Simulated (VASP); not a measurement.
Runs of VASP 6.6.1 on PbSe. The structure is that of space group Fm-3m (No. 225), or close to it. The cells are those of the table. 

```tsv
task	cell	cutoff (eV)	gap on the mesh (eV)	pressure (GPa)
single point	a = 4.280 Å, angles 60.0°, 2 atoms	550	0.46	(a)
single point	a = 4.413 Å, angles 60.0°, 2 atoms	550	0.76	-1.5
single point	a = 4.187 Å, angles 60.0°, 2 atoms	550	(c)	(b)
single point	a = 4.325 Å, angles 60.0°, 2 atoms	550	0.57	1.7
single point	a = 4.369 Å, angles 60.0°, 2 atoms	520	0.67	0.0
relaxation of cell and atoms	relaxed from a = 4.328 Å, angles 60.0°, 2 atoms	600	0.67	0.0
```

Alike in all rows: level r2SCAN; potentials or basis VASP PAW PBE potentials, release 64 (Pb_d, Se); no spin polarisation; k mesh 10 × 10 × 10; smearing gaussian 0.02 eV.

Q: Estimate the missing entries.

A: (a) 3.6; (b) 8.7; (c) 0.18.

Caveats: the PAW data sets were made with another functional, which shifts forces and pressure a little; spin-orbit coupling is left out, which moves the levels of the heavy elements; the cell stands under pressure (at least some runs).

A k mesh can miss the band edges, and the runs leave out spin-orbit coupling on Pb, Se.

Wall times with 2 atoms in the input: r2SCAN single point (5 runs), 62 s to 3.4 min each; r2SCAN cell relaxation, 5.6 min. They ran on one MPI rank of Intel Xeon 8481C or Intel Xeon Platinum 8559C (Emerald Rapids). Launch command: `mpirun -np 1 vasp_std > vasp.out`. The times give a sense of scale, and aren't a controlled comparison. The hosts were shared, so the times are rough.
